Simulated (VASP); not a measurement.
A run of VASP 6.6.1 is set up as follows.

INCAR

```
SYSTEM = Ge
ALGO     = Normal         ! electronic algorithm
EDIFF    = 1E-6           ! SCF threshold, eV
ENCUT    = 520            ! plane-wave cutoff, eV
GGA      = PE             ! functional
ISIF     = 2              ! what is computed and relaxed
ISMEAR   = -1             ! smearing method
IVDW     = 12             ! dispersion correction
LASPH    = .TRUE.         ! aspherical terms in the spheres
LCHARG   = .FALSE.        ! write CHGCAR
LREAL    = Auto         
LWAVE    = .FALSE.        ! write WAVECAR
NBANDS   = 126            ! bands
NELM     = 80             ! most SCF steps
PREC     = Accurate       ! precision mode
SIGMA    = 0.36           ! smearing width, eV
```

File KPOINTS:

```
k-points
0
G
  2 2 2
  0 0 0
```

Contents of POSCAR:

```
Ge
1.0
    0.0000000000      5.8813280000      5.8813280000
    5.8813280000      0.0000000000      5.8813280000
    5.8813280000      5.8813280000      0.0000000000
Ge
16
Direct
    0.0201910181     -0.0347795600     -0.0686494615
    0.1219197433      0.1089804888      0.1224298322
    0.0614572083     -0.0886109396      0.5272023597
    0.0709278585      0.1685588697      0.5871207999
    0.0048288414      0.4537070539      0.0996543638
    0.1709477859      0.6132288490      0.1158241812
    0.0679013311      0.4942506182      0.4719427313
    0.1945393965      0.5784662920      0.7088280062
    0.4970816115     -0.0071072384     -0.0900986988
    0.6163318897      0.1977019476     -0.0234385839
    0.5146371704      0.0002465430      0.3690578046
    0.7075187781      0.0568324025      0.4845929355
    0.4790839756      0.5505304244     -0.0145970434
    0.5966934679      0.6209566955      0.1672326386
    0.5539310169      0.3898184220      0.5419099224
    0.5717841277      0.6581761806      0.5930208279
```

Potentials or basis: VASP PAW PBE potentials, release 64 (Ge_d).

Command:

```sh
$ cat potpaw_PBE.64/Ge_d/POTCAR > POTCAR
$ mpirun -np 1 vasp_std > vasp.out
```

Q: What does it give for the pressure?

A: 0.4 GPa.

Q: Predict the band gap on the k mesh.

A: Zero (bands 112 and 113 overlap by 0.14 eV).

Stress tensor (GPa, compression positive):
```
-0.03 -1.32  0.34
-1.32 -0.60 -0.18
 0.34 -0.18  1.73
```

Caveat: the k points lie up to 0.46 Å⁻¹ apart; the atoms stand as in a frame of molecular dynamics; so wide a smearing shifts energies and pressures; semilocal functionals underestimate gaps, and a narrow one can read as zero; forces of over 1 eV/Å act on the atoms, so gaps and moduli don't describe the material at rest.

Run time: the PBE+D3(BJ) single point behind this (16 atoms in its input) took 13 min (wall time) on one MPI rank of Intel Xeon Platinum 8488C (Sapphire Rapids). The host was shared with other jobs.
